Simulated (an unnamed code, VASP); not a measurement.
Rb in VASP and in the unnamed code

INCAR

```
PREC = Accurate ; ENCUT = 600
EDIFF = 1E-6 ; ISMEAR = -1
SIGMA = 0.05 ; LREAL = False
LASPH = True ; NELM = 80
ALGO = Normal ; ISIF = 3
LWAVE = False ; LCHARG = False
GGA = PS ; IBRION = 2
NSW = 60 ; EDIFFG = -0.005
```

KPOINTS

```
regular mesh
0
Gamma
  8 8 8
```

File POSCAR:

```
Rb
1.0
    0.0000000000      4.7751025626      4.7751025626
    4.7751025626      0.0000000000      4.7751025626
    4.7751025626      4.7751025626      0.0000000000
Rb
2
Direct
   -0.1250000000     -0.1250000000     -0.1250000000
    0.1250000000      0.1250000000      0.1250000000
```

Input for the unnamed code:

```yaml
crystal:
  lattice:
    - [0.0, 4.7751025626, 4.7751025626]
    - [4.7751025626, 0.0, 4.7751025626]
    - [4.7751025626, 4.7751025626, 0.0]
  atoms:
    - { symbol: Rb, position: [-0.125, -0.125, -0.125] }
    - { symbol: Rb, position: [0.125, 0.125, 0.125] }
kpoints:
  mp_grid: { grid: [8, 8, 8] }
scf:
  occupations: { method: fermi_dirac, width: 0.05 }
hamiltonian:
  xc: pbesol
  pseudopotentials: { kind: paw }
output:
  forces: true
  stress: true
  write_density: true
  write_potential: true
  elf: true
  volumetric_format: npy
relax:
  f_tol: 0.005
  max_steps: 40
  cell: {}
```

Alike in both runs: task relaxation of cell and atoms; functional PBEsol; k mesh 8 × 8 × 8; occupations fermi-dirac, width 0.05 eV; no spin polarisation.

```csv
,VASP,unnamed code
version,VASP 6.6.1,unnamed code
potentials or method,"VASP PAW PBE potentials, release 64 (Rb_sv)","PAW with the unnamed code's default frozen-core files, scalar-relativistic"
plane-wave cutoff (eV),600,420
valence electrons in the cell,18,18
```

|  | VASP | unnamed code | unnamed code less VASP |
| --- | --- | --- | --- |
| relaxed volume (Å³/atom) | 130.61 | 130.13 | -0.483 |
| relaxed cell length with the largest relative difference (Å) | 7.175 | 7.166 | -0.0088 |

VASP's potentials were made for PBE, not for PBEsol.

Noted on VASP's run: the volume moved by over 15 %.

Run times:

|  | VASP | unnamed code |
| --- | --- | --- |
| wall time | not given | 22 s |
| run on | 1 core | 1 thread |
| processor | Intel Xeon 6975P-C (Granite Rapids) | Arm Neoverse V1 |
| launch command | `mpirun -np 1 vasp_std > vasp.out` | `dft run input.yaml --threads 1 --pin off --max-ram 2048MiB --backend cpu --events-out ev --progress --plain --runs-dir out` |

Each run was timed once on a host shared with other jobs, which can slow it. The unnamed code's time covers its whole relaxation, of 5 steps. The unnamed code was a development build.
